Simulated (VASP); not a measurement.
## ScSi2: single point with PBE+D3(BJ)

Crystal: ScSi2.

```
CELL_PARAMETERS angstrom
3.66000 0.00000 0.00000
-1.83000 3.16965 0.00000
0.00000 0.00000 3.87000
ATOMIC_POSITIONS crystal
Sc 0.00000 0.00000 0.00000
Si 0.32650 0.66667 0.50000
Si 0.66667 0.33333 0.50000
```

```json
{
  "Program": "VASP 6.6.1",
  "Task": "single point",
  "Functional": "PBE",
  "Dispersion": "D3(BJ)",
  "Potentials or basis": "VASP PAW PBE potentials, release 64 (Sc_sv, Si)",
  "Cutoff": "520 eV",
  "k mesh": "10 × 10 × 8",
  "Occupations": "methfessel-paxton, width 0.1 eV",
  "Spin": "no spin polarisation"
}
```

* Pressure: 19.9 GPa
* Largest force: 0.663 eV/Å
* Band gap on the k mesh: zero (an odd number of electrons rules out a gap without spin polarisation)
* Dispersion energy per atom: -0.487 eV

Forces in eV/Å, atoms in the order of the input:
```
Sc  -0.053  0.001  0.000
Si   0.663  0.024  0.000
Si  -0.610 -0.026  0.000
```

Stress tensor (GPa, compression positive):
```
31.83  2.37  0.00
 2.37 31.73  0.00
 0.00  0.00 -3.82
```

Levels at points of the mesh, in eV from the Fermi level:
```
           k point  band 6  band 7  band 8  band 9  band 10  band 11  band 12  band 13
(0.00, 0.00, 0.00)   -3.53   -3.51   -3.35   -2.05     1.02     1.20     1.22     1.65
(0.50, 0.00, 0.00)   -9.84   -4.44   -3.15   -2.70     0.43     0.80     2.27     2.49
(0.00, 0.50, 0.00)   -9.76   -4.48   -3.19   -2.72     0.51     0.81     2.29     2.49
(0.50, 0.50, 0.00)   -9.69   -4.52   -3.23   -2.74     0.60     0.81     2.32     2.49
(0.00, 0.00, 0.50)   -7.30   -2.66   -2.47   -1.15    -1.03     0.34     0.37     1.75
(0.50, 0.00, 0.50)   -8.92   -4.90   -4.24   -3.85    -0.28     2.03     2.70     3.18
(0.00, 0.50, 0.50)   -8.84   -4.93   -4.27   -3.80    -0.31     2.03     2.70     3.16
(0.50, 0.50, 0.50)   -8.76   -4.95   -4.31   -3.75    -0.34     2.02     2.70     3.16
```

Run time: 3.1 min on 1 thread of Intel Xeon 8259CL (shared host), peak memory 0.31 GiB.

Caveat: the stress differs along the axes, from -4 to 32 GPa.
